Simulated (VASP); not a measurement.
# InSb (Imm2) in VASP: a series of runs

Runs on InSb. Level: PBE. Tasks: single point.

All numbers are computed with VASP 6.6.1; they aren't measurements. Logs are shortened: lines on timing, memory, paths and dates and some standing lists are left out, and cuts for length are marked.

**1. The cell of the first run**

The structure is orthorhombic, space group Imm2 (No. 44). Conventional cell: a = 4.663 Å, b = 4.739 Å, c = 6.701 Å, α = 90.00°, β = 90.00°, γ = 90.00°. Within 3.8 Å of In (site symmetry mm2) lie 4 Sb at 2.88 to 2.89 Å. Within 3.8 Å of Sb (site symmetry mm2) lie 4 In at 2.88 to 2.89 Å.

**2. Single point, PBE (strained cell)**

The input, INCAR:

```
SYSTEM = InSb
ALGO = Normal
EDIFF = 1E-6
ENCUT = 500
GGA = PE
GGA_COMPAT = .False.
ISIF = 2
ISMEAR = 0
LASPH = .True.
LCHARG = .False.
LREAL = .False.
LWAVE = .False.
NBANDS = 16
NELM = 120
PREC = Accurate
SIGMA = 0.1
```

The input, KPOINTS:

```
k-points
0
Gamma
  10 10 10
  0 0 0
```

The input, POSCAR:

```
InSb
1.0
   -0.0265398225      3.3241127675      3.3506525900
    3.3241127675     -0.0265398225      3.3506525900
    3.2975729450      3.2975729450      0.0000000000
In Sb
1 1
Direct
   -0.0012090847     -0.0012090847      0.0012090847
    0.2512090847      0.2512090847      0.2487909153
```

Potentials or basis: VASP PAW PBE potentials, release 64 (In_d, Sb).

The run is started by

```console
$ cat potpaw_PBE.64/In_d/POTCAR potpaw_PBE.64/Sb/POTCAR > POTCAR
$ mpirun -np 1 vasp_std > vasp.out
```

OUTCAR:

```text
SYSTEM = InSb
   EDIFF = 1E-6
   ENCUT = 500
   GGA = PE
   ISIF = 2
   ISMEAR = 0
   LASPH = .True.
   LREAL = .False.
   NELM = 120
   PREC = Accurate

 ion  position               nearest neighbor table
   1  0.999  0.999  0.001-   2 2.88   2 2.88   2 2.89   2 2.89
   2  0.251  0.251  0.249-   1 2.88   1 2.88   1 2.89   1 2.89

  LATTYP: Found a body centered orthorhombic cell.
 ALAT       =     4.6634723817
 B/A-ratio  =     1.0160965795
 C/A-ratio  =     1.4369775634

  Lattice vectors:

 A1 = (   0.0265398225,  -3.3241127675,  -3.3506525900)
 A2 = (  -0.0265398225,   3.3241127675,  -3.3506525900)
 A3 = (   3.3241127675,  -0.0265398225,   3.3506525900)

Analysis of symmetry for initial positions (statically):
=====================================================================
 Subroutine PRICEL returns:
 Original cell was already a primitive cell.

 Routine SETGRP: Setting up the symmetry group for a
 body centered orthorhombic supercell.

 Subroutine GETGRP returns: Found  4 space group operations
 (whereof  4 operations were pure point group operations)
 out of a pool of  8 trial point group operations.

The static configuration has the point symmetry C_2v.

Analysis of symmetry for dynamics (positions and initial velocities):
=====================================================================
 Subroutine PRICEL returns:
 Original cell was already a primitive cell.

 Routine SETGRP: Setting up the symmetry group for a
 body centered orthorhombic supercell.

 Subroutine GETGRP returns: Found  4 space group operations
 (whereof  4 operations were pure point group operations)
 out of a pool of  8 trial point group operations.

The dynamic configuration has the point symmetry C_2v.

 Subroutine INISYM returns: Found  4 space group operations
 (whereof  4 operations are pure point group operations),
 and found     1 'primitive' translations

----------------------------------------------------------------------------------------

                                     Primitive cell

  volume of cell :      74.0429

  direct lattice vectors                    reciprocal lattice vectors
    -0.026539823  3.324112767  3.350652590    -0.149224662  0.149224662  0.149224662
     3.324112767 -0.026539823  3.350652590     0.149224662 -0.149224662  0.149224662
     3.297572945  3.297572945  0.000000000     0.151626669  0.151626669 -0.149224662

  length of vectors
     4.719883773  4.719883773  4.663472382     0.258464696  0.258464696  0.261245656

  position of ions in fractional coordinates (direct lattice)
     0.998790915  0.998790915  0.001209085
     0.251209085  0.251209085  0.248790915

  ion indices of the primitive-cell ions
   primitive index   ion index
                 1           1
                 2           2

----------------------------------------------------------------------------------------

 KPOINTS: k-points

Automatic generation of k-mesh.
 Grid dimensions read from file:
 generate k-points for:   10   10   10

 Generating k-lattice:

  Cartesian coordinates                     Fractional coordinates (reciprocal lattice)
    -0.014922466  0.014922466  0.014922466     0.100000000  0.000000000  0.000000000
     0.014922466 -0.014922466  0.014922466     0.000000000  0.100000000  0.000000000
     0.015162667  0.015162667 -0.014922466    -0.000000000 -0.000000000  0.100000000

  Length of vectors
     0.025846470  0.025846470  0.026124566

  Shift w.r.t. Gamma in fractional coordinates (k-lattice)
     0.000000000  0.000000000  0.000000000

 Subroutine IBZKPT returns following result:
 ===========================================

 Found    171 irreducible k-points:

 Following reciprocal coordinates:
            Coordinates               Weight
  0.000000  0.000000  0.000000      1.000000
  0.100000 -0.000000  0.000000      4.000000
  0.200000 -0.000000  0.000000      4.000000
  0.300000 -0.000000  0.000000      4.000000
  0.400000 -0.000000  0.000000      4.000000
  0.500000 -0.000000  0.000000      2.000000
[... 16 lines left out ...]
  0.300000  0.300000  0.000000      2.000000
  0.400000  0.300000  0.000000      4.000000
 [... further k-points ...]
   k-points           NKPTS =    171   k-points in BZ     NKDIM =    171   number of bands    NBANDS=     16
   number of dos      NEDOS =    301   number of ions     NIONS =      2
   total plane-waves  NPLWV =  46656
   dimension x,y,z NGX =    36 NGY =   36 NGZ =   36
   dimension x,y,z NGXF=    72 NGYF=   72 NGZF=   72
   ions per type =               1   1
   NGX,Y,Z   is equivalent  to a cutoff of  12.68, 12.68, 12.83 a.u.
   NGXF,Y,Z  is equivalent  to a cutoff of  25.36, 25.36, 25.67 a.u.
 SYSTEM =  InSb
   PREC   = accura    normal or accurate (medium, high low for compatibility)
   ISTART =      0    job   : 0-new  1-cont  2-samecut
   ICHARG =      2    charge: 1-file 2-atom 10-const
   ISPIN  =      1    spin polarized calculation?
   LNONCOLLINEAR =      F non collinear calculations
   LSORBIT =      F    spin-orbit coupling
   LASPH  =      T    aspherical Exc in radial PAW
   ENCUT  =  500.0 eV  36.75 Ry    6.06 a.u.   8.61  8.61  8.50*2*pi/ulx,y,z
   NELM   =    120;   NELMIN=  2; NELMDL= -5     # of ELM steps
   EDIFF  = 0.1E-05   stopping-criterion for ELM
   LREAL  =      F    real-space projection
   EDIFFG = 0.1E-04   stopping-criterion for IOM
   NSW    =      0    number of steps for IOM
   IBRION =     -1    ionic relax: 0-MD 1-quasi-New 2-CG
   NFREE  =      0    steps in history (QN), initial steepest desc. (CG)
   ISIF   =      2    stress and relaxation
   ISYM   =      2    0-nonsym 1-usesym 2-fastsym
   POTIM  = 0.5000    time-step for ionic-motion
   TEBEG  =    0.0;   TEEND  =   0.0 temperature during run
   PSTRESS=    0.0 pullay stress
   NELECT =      18.0000    total number of electrons
   NUPDOWN=      -1.0000    fix difference up-down
   EMIN   =  10.00;   EMAX   =-10.00  energy-range for DOS
   EFERMI =   0.00;   METHOD = LEGACY
   ISMEAR =     0;   SIGMA  =   0.10  broadening in eV -4-tet -1-fermi 0-gaus
   EFERMI_NEDOS =   21; number of points for ismear=-14 and -15
   IALGO  =     38    algorithm
   IMIX   =      4    mixing-type and parameters
     AMIX     =   0.40;   BMIX     =  1.00
     AMIX_MAG =   1.60;   BMIX_MAG =  1.00
  volume/ion in A,a.u.               =      37.02       249.83
  Fermi-wavevector in a.u.,A,eV,Ry     =   1.021734  1.930798 14.203677  1.043941
  Thomas-Fermi vector in A             =   2.155375
   LORBIT       =      0    0 simple, 1 ext, 2 COOP (PROOUT), +10 PAW based schemes
   GGA     = PE    functional components
   LHFCALC =     F    Hartree Fock is set to
   AEXX    =    0.0000 exact exchange contribution
   IVDW    =     0    specifies the selected vdW correction
   LEPSILON=     F    determine dielectric tensor
   LRPA    =     F    only Hartree local field effects (RPA)
 non-spin polarized calculation
 Gauss-broadening in eV      SIGMA  =   0.10
  energy-cutoff  :      500.00
  volume of cell :       74.04
 maximum number of plane-waves:      1903
   NGX = 17   NGY = 17   NGZ = 17

 number of electron      18.0000005 magnetization

 Free energy of the ion-electron system (eV)
  ---------------------------------------------------
  ext. energy  EPLUGINS =         0.00000000
  ---------------------------------------------------
  free energy    TOTEN  =        -6.94906311 eV

  energy without entropy =       -6.94886224  energy(sigma->0) =       -6.94896268

 E-fermi :   4.3063     XC(G=0):  -8.3256

 val. band max:        4.2217562930   @ k =   0.0000   0.0000   0.0000
 cond. band min:       4.3067792562   @ k =   0.0000   0.0000   0.0000
 fundamental gap:      0.0850229632
 Fermi energy:         4.3063114084

 k-point     1 :       0.0000    0.0000    0.0000
  band No.  band energies     occupation
      1     -10.2014      2.00000
      2     -10.2002      2.00000
      3     -10.1992      2.00000
      4     -10.1374      2.00000
      5     -10.1359      2.00000
      6      -5.9619      2.00000
[... 8 lines left out ...]
     15      12.2967      0.00000
     16      12.4122      0.00000

 k-point     2 :       0.1000   -0.0000    0.0000
  band No.  band energies     occupation
      1     -10.2033      2.00000
      2     -10.1989      2.00000
      3     -10.1987      2.00000
      4     -10.1374      2.00000
      5     -10.1360      2.00000
      6      -5.8831      2.00000
[... 8 lines left out ...]
     15      11.7557      0.00000
     16      11.8801      0.00000

 k-point     3 :       0.2000   -0.0000    0.0000
  band No.  band energies     occupation
      1     -10.2110      2.00000
      2     -10.1953      2.00000
      3     -10.1950      2.00000
      4     -10.1375      2.00000
      5     -10.1361      2.00000
      6      -5.6571      2.00000
[... 8 lines left out ...]
     15      11.3922      0.00000
     16      11.5224      0.00000

 k-point     4 :       0.3000   -0.0000    0.0000
  band No.  band energies     occupation
      1     -10.2206      2.00000
      2     -10.1911      2.00000
      3     -10.1909      2.00000
      4     -10.1371      2.00000
      5     -10.1358      2.00000
      6      -5.3234      2.00000
[... 8 lines left out ...]
     15      11.6002      0.00000
     16      11.7310      0.00000

 k-point     5 :       0.4000   -0.0000    0.0000
  band No.  band energies     occupation
      1     -10.2283      2.00000
      2     -10.1881      2.00000
      3     -10.1879      2.00000
      4     -10.1363      2.00000
      5     -10.1352      2.00000
      6      -4.9808      2.00000
[... 8 lines left out ...]
     15      12.3627      0.00000
     16      12.4912      0.00000

 k-point     6 :       0.5000   -0.0000    0.0000
  band No.  band energies     occupation
      1     -10.2312      2.00000
      2     -10.1870      2.00000
      3     -10.1869      2.00000
      4     -10.1359      2.00000
      5     -10.1349      2.00000
      6      -4.8212      2.00000
[... 8 lines left out ...]
     15      13.1010      0.00000
     16      13.2450      0.00000

 k-point     7 :       0.1000    0.1000    0.0000
  band No.  band energies     occupation
      1     -10.2073      2.00000
      2     -10.1973      2.00000
      3     -10.1962      2.00000
      4     -10.1369      2.00000
      5     -10.1367      2.00000
      6      -5.8560      2.00000
[... 8 lines left out ...]
     15      11.0634      0.00000
     16      12.5098      0.00000

 k-point     8 :       0.2000    0.1000    0.0000
  band No.  band energies     occupation
      1     -10.2140      2.00000
      2     -10.1936      2.00000
      3     -10.1932      2.00000
      4     -10.1378      2.00000
      5     -10.1362      2.00000
      6      -5.6775      2.00000
[... 8 lines left out ...]
     15      11.3337      0.00000
     16      12.2424      0.00000

 k-point     9 :       0.3000    0.1000    0.0000
  band No.  band energies     occupation
      1     -10.2222      2.00000
      2     -10.1900      2.00000
      3     -10.1893      2.00000
      4     -10.1381      2.00000
      5     -10.1357      2.00000
      6      -5.3756      2.00000
[... 8 lines left out ...]
     15      11.7461      0.00000
     16      12.2821      0.00000
[... 172 lines left out ...]
 k-point    19 :       0.5000    0.2000    0.0000
  band No.  band energies     occupation
      1     -10.2390      2.00000
      2     -10.1815      2.00000
      3     -10.1804      2.00000
      4     -10.1397      2.00000
      5     -10.1346      2.00000
      6      -4.6793      2.00000
[... 8 lines left out ...]
     15      13.1366      0.00000
     16      13.3734      0.00000

 k-point    20 :      -0.4000    0.2000    0.0000
  band No.  band energies     occupation
      1     -10.2375      2.00000
      2     -10.1823      2.00000
      3     -10.1814      2.00000
      4     -10.1378      2.00000
      5     -10.1363      2.00000
      6      -4.6393      2.00000
[... 8 lines left out ...]
     15      12.2069      0.00000
     16      12.9463      0.00000

 k-point    21 :      -0.3000    0.2000    0.0000
  band No.  band energies     occupation
      1     -10.2322      2.00000
      2     -10.1846      2.00000
      3     -10.1843      2.00000
      4     -10.1381      2.00000
      5     -10.1361      2.00000
      6      -4.8730      2.00000
[... 8 lines left out ...]
     15      11.9960      0.00000
     16      13.3005      0.00000

 k-point    22 :      -0.2000    0.2000    0.0000
  band No.  band energies     occupation
      1     -10.2245      2.00000
      2     -10.1892      2.00000
      3     -10.1874      2.00000
      4     -10.1390      2.00000
      5     -10.1353      2.00000
      6      -5.2063      2.00000
[... 8 lines left out ...]
     15      12.2614      0.00000
     16      12.7031      0.00000

 k-point    23 :       0.3000    0.3000    0.0000
  band No.  band energies     occupation
      1     -10.2394      2.00000
      2     -10.1802      2.00000
      3     -10.1784      2.00000
      4     -10.1437      2.00000
      5     -10.1330      2.00000
      6      -5.0825      2.00000
[... 8 lines left out ...]
     15      13.2751      0.00000
     16      13.5331      0.00000

 k-point    24 :       0.4000    0.3000    0.0000
  band No.  band energies     occupation
      1     -10.2457      2.00000
      2     -10.1764      2.00000
      3     -10.1751      2.00000
      4     -10.1448      2.00000
      5     -10.1324      2.00000
      6      -4.7936      2.00000
[... 8 lines left out ...]
     15      13.6726      0.00000
     16      13.9082      0.00000

 [... further k-points ...]

------------------------ aborting loop because EDIFF is reached ----------------------------------------

  FORCE on cell =-STRESS in cart. coord.  units (eV):
  Direction    XX          YY          ZZ          XY          YZ          ZX
  --------------------------------------------------------------------------------------
  -------------------------------------------------------------------------------------
  Total       -0.2047467     -0.2047467     -0.3034814      0.1856267      0.0000000      0.0000000
  in kB       -4.4304133     -4.4304133     -6.5668859      4.0166846      0.0000000      0.0000000
  external PRESSURE =      -5.1425708 kB  Pullay stress =       0.0000000 kB

 VOLUME and BASIS-vectors are now :
 -----------------------------------------------------------------------------
  energy-cutoff  :      500.00
  volume of cell :       74.04
      direct lattice vectors                 reciprocal lattice vectors
    -0.026539823  3.324112767  3.350652590    -0.149224662  0.149224662  0.149224662
     3.324112767 -0.026539823  3.350652590     0.149224662 -0.149224662  0.149224662
     3.297572945  3.297572945  0.000000000     0.151626669  0.151626669 -0.149224662

 POSITION                                       TOTAL-FORCE (eV/Angst)
 -----------------------------------------------------------------------------------
      3.29757      3.29757      6.69320        -0.000000     -0.000000      0.000559
      1.64879      1.64879      1.68343         0.000000      0.000000     -0.000559
 -----------------------------------------------------------------------------------
    total drift:                                0.000000      0.000000     -0.001037

  FREE ENERGIE OF THE ION-ELECTRON SYSTEM (eV)
  ---------------------------------------------------
  free  energy   TOTEN  =        -6.9490631149 eV

  energy  without entropy=       -6.9488622417  energy(sigma->0) =       -6.94896268
```

It took 3.3 min on 1 thread of Intel Xeon 8259CL, shared host; peak memory 0.35 GiB.

What came out:

```
Free energy            : -6.9491 eV
Pressure               : -0.5 GPa
Band gap on the k mesh : 0.09 eV
```

Caveat: the cell differs from its parent crystal (strained cell); semilocal functionals underestimate gaps, and a narrow one can read as zero; spin-orbit coupling is left out, which moves the levels of the heavy elements. A k mesh can miss the band edges.

(Continued in part 2 of 2.)
